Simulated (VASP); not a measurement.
Wanted: the native input for a VASP 6.6.1 run.

- Task: single point
- Functional: PBE
- Potentials or basis: VASP PAW PBE potentials, release 64 (Be, S)
- Cutoff: 600 eV
- k mesh: 6 × 6 × 2
- Occupations: gaussian, width 0.1 eV
- Spin: no spin polarisation
- Dipole correction: no
- Further INCAR settings: ALGO = Normal; EDIFF = 1e-06; NBANDS = 20

The structure of Be7S lies in POSCAR:

```
Be7S
1.0
    3.5483759190      0.0000000000      0.0000000000
   -1.7741879595      3.0729836881      0.0000000000
    0.0000000000      0.0000000000      8.1503127465
Be S
7 1
Direct
    0.3333333333      0.6666666667      0.8603526144
    0.6666666667      0.3333333333      0.8603526144
    0.6666666667      0.3333333333      0.1396473856
    0.3333333333      0.6666666667      0.1396473856
    0.0000000000      0.0000000000      0.0000000000
    0.0000000000      0.0000000000      0.2641981960
    0.0000000000      0.0000000000      0.7358018040
    0.0000000000      0.0000000000      0.5000000000
```

The cell was generated, and may not be a known phase.

These files were run (other wordings do the same):

INCAR

```
  ALGO = Normal
  EDIFF = 1E-6
  ENCUT = 600
  GGA = PE
  GGA_COMPAT = F
  ISIF = 2
  ISMEAR = 0
  LASPH = T
  LCHARG = F
  LREAL = F
  LWAVE = F
  NBANDS = 20
  NELM = 120
  PREC = Accurate
  SIGMA = 0.1
```

KPOINTS

```
k-points
0
Gamma
  6 6 2
```

Potentials or basis: VASP PAW PBE potentials, release 64 (Be, S).

Command:

```bash
$ cat potpaw_PBE.64/Be/POTCAR potpaw_PBE.64/S/POTCAR > POTCAR
$ mpirun -np 1 vasp_std > vasp.out
```

Results of the run:

```json
{
 "Pressure": "0.1 GPa",
 "Largest force": "0.116 eV/Å",
 "Band gap on the k mesh": "zero (bands 10 and 11 overlap by 1.87 eV)"
}
```

Caveat: the k points lie up to 0.39 Å⁻¹ apart, too coarse for converged energies and pressures of a metal.

It took 63 s on 1 thread of Intel Xeon 8481C, with other jobs on the host, peak memory 0.22 GiB.
